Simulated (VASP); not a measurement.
Wanted: the native input for a VASP 6.6.1 run.

| Property | Result |
| --- | --- |
| Task | single point |
| Functional | PBE |
| Dispersion | D3(BJ) |
| Potentials or basis | VASP PAW PBE potentials, release 64 (Al, N) |
| Cutoff | 520 eV |
| k mesh | 9 × 9 × 1 |
| Occupations | gaussian, width 0.05 eV |
| Spin | no spin polarisation |
| Dipole correction | yes |
| Further INCAR settings | ALGO = Normal; EDIFF = 1e-06; NBANDS = 16; NELMDL = -8 |

The structure of AlN lies in POSCAR:

```
AlN
1.0
    3.1214342214      0.0000000000      0.0000000000
   -1.5607171107      2.7032413320      0.0000000000
    0.0000000000      0.0000000000     17.5000000000
Al N
2 2
Direct
    0.3333333333      0.6666666667      0.2571428571
    0.3333333333      1.0000000000      0.4914285714
    0.6666666667      0.3333333333      0.2571428571
    0.0000000000      1.3333333333      0.4914285714
```

This cell differs from its parent crystal: layers slid over each other.

The input as run:

INCAR

```
SYSTEM = AlN
ALGO = Normal ; DIPOL = 0.5 0.5 0.374
EDIFF = 1E-6 ; ENCUT = 520
GGA = PE ; GGA_COMPAT = .FALSE.
IDIPOL = 3 ; ISIF = 2
ISMEAR = 0 ; IVDW = 12
LASPH = .TRUE. ; LCHARG = .FALSE.
LDIPOL = .TRUE. ; LREAL = .FALSE.
LWAVE = .FALSE. ; NBANDS = 16
NELM = 120 ; NELMDL = -8
PREC = Accurate ; SIGMA = 0.05
```

KPOINTS

```
k-points
0
G
  9 9 1
  0 0 0
```

Potentials or basis: VASP PAW PBE potentials, release 64 (Al, N).

Command:

```bash
$ cat potpaw_PBE.64/Al/POTCAR potpaw_PBE.64/N/POTCAR > POTCAR
$ mpirun -np 1 vasp_std > vasp.out
```

It gave:

The largest force is 0.104 eV/Å and the band gap on the k mesh is 2.46 eV (least direct gap 3.24 eV). The dispersion energy per atom is -0.121 eV.

Caveat: the cell differs from its parent crystal (layers slid over each other).

Wall time 2.8 min on 1 thread of Intel Xeon 8259CL, with other jobs on the host, peak memory 0.31 GiB.
